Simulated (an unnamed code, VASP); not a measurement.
# One calculation of Si3B2, two programs

Contents of INCAR:

```
SYSTEM = Si3B2
  ALGO = Normal
  EDIFF = 1E-6
  EDIFFG = -0.04
  ENCUT = 600
  GGA = PE
  IBRION = 2
  ISIF = 3
  ISMEAR = 0
  LASPH = .TRUE.
  LCHARG = .FALSE.
  LREAL = .FALSE.
  LWAVE = .FALSE.
  NELM = 100
  NSW = 90
  PREC = Accurate
  SIGMA = 0.1
```

The input KPOINTS:

```
k-points
0
G
  6 6 4
  0 0 0
```

The input POSCAR:

```
Si3B2
1.0
    4.9176221900      0.0000000000      0.0000000000
   -2.4588110900      4.2587857400      0.0000000000
    0.0000000000      0.0000000000      4.8506258300
Si B
6 4
Direct
    0.8216695400      0.1783304600      0.5000000000
    0.8216695400      0.6433390800      0.5000000000
    0.3566609200      0.1783304600      0.5000000000
    0.1783304600      0.8216695400      0.5000000000
    0.1783304600      0.3566609200      0.5000000000
    0.6433390800      0.8216695400      0.5000000000
    0.5000000000      0.0000000000      0.5000000000
    0.0000000000      0.5000000000      0.5000000000
    0.5000000000      0.5000000000      0.5000000000
    0.0000000000      0.0000000000      0.5000000000
```

Input for the unnamed code:

```yaml
crystal:
  lattice:
    - [4.91762219, 0.0, 0.0]
    - [-2.45881109, 4.25878574, 0.0]
    - [0.0, 0.0, 4.85062583]
  atoms:
    - { symbol: Si, position: [0.82166954, 0.17833046, 0.5] }
    - { symbol: Si, position: [0.82166954, 0.64333908, 0.5] }
    - { symbol: Si, position: [0.35666092, 0.17833046, 0.5] }
    - { symbol: Si, position: [0.17833046, 0.82166954, 0.5] }
    - { symbol: Si, position: [0.17833046, 0.35666092, 0.5] }
    - { symbol: Si, position: [0.64333908, 0.82166954, 0.5] }
    - { symbol: B, position: [0.5, 0.0, 0.5] }
    - { symbol: B, position: [0.0, 0.5, 0.5] }
    - { symbol: B, position: [0.5, 0.5, 0.5] }
    - { symbol: B, position: [0.0, 0.0, 0.5] }
basis:
  ecutwfc: 420
kpoints:
  mp_grid: { grid: [6, 6, 4] }
hamiltonian:
  xc: pbe
scf:
  occupations: { method: gaussian, width: 0.1 }
  lower_state_search: "off"
output:
  forces: true
  stress: true
  eigenvalues: true
relax:
  adjacent_minimum: "off"
  f_tol: 0.04
  max_steps: 70
  cell: { stress_tol: 0.4 }
```

Alike in both runs: task relaxation of cell and atoms; functional PBE; k mesh 6 × 6 × 4; occupations gaussian, width 0.1 eV; no spin polarisation.

|  | VASP | unnamed code |
| --- | --- | --- |
| version | VASP 6.6.1 | unnamed code |
| potentials or method | VASP PAW PBE potentials, release 64 (Si, B), cutoff 600 eV | scalar-relativistic, plane waves, PAW |
| valence electrons in the cell | 36 | 36 |

The unnamed code gave:

* gap on the k mesh at the Fermi level, each at its own relaxed structure (eV): none
* relaxed volume (Å³/atom): 12.59
* relaxed cell length with the largest relative difference (Å): 7.491

**Question.** Estimate VASP's values.

**Answer.** gap on the k mesh at the Fermi level, each at its own relaxed structure (eV): none; relaxed volume (Å³/atom): 12.51; relaxed cell length with the largest relative difference (Å): 7.474.

A gap of «none» marks a metal or a gap that the smearing closes.

Noted on VASP's run: the volume moved by over 15 %.

How long it took:

|  | unnamed code | VASP |
| --- | --- | --- |
| wall time | 34 s | not given |
| run on | 1 thread | 1 core |
| processor | AMD EPYC 9R45 (Zen 5) | AMD EPYC 7R43 (Zen 3) |
| launch command | `dft run input.yaml --threads 1 --pin off --max-ram 2560MiB --backend cpu --events-out ev --progress --plain --runs-dir out` | `mpirun -np 1 vasp_std > vasp.out` |

Each time is that of a single run on a host shared with other jobs, which can slow it. The unnamed code's time covers its whole relaxation, of 23 steps. The unnamed code was a development build.
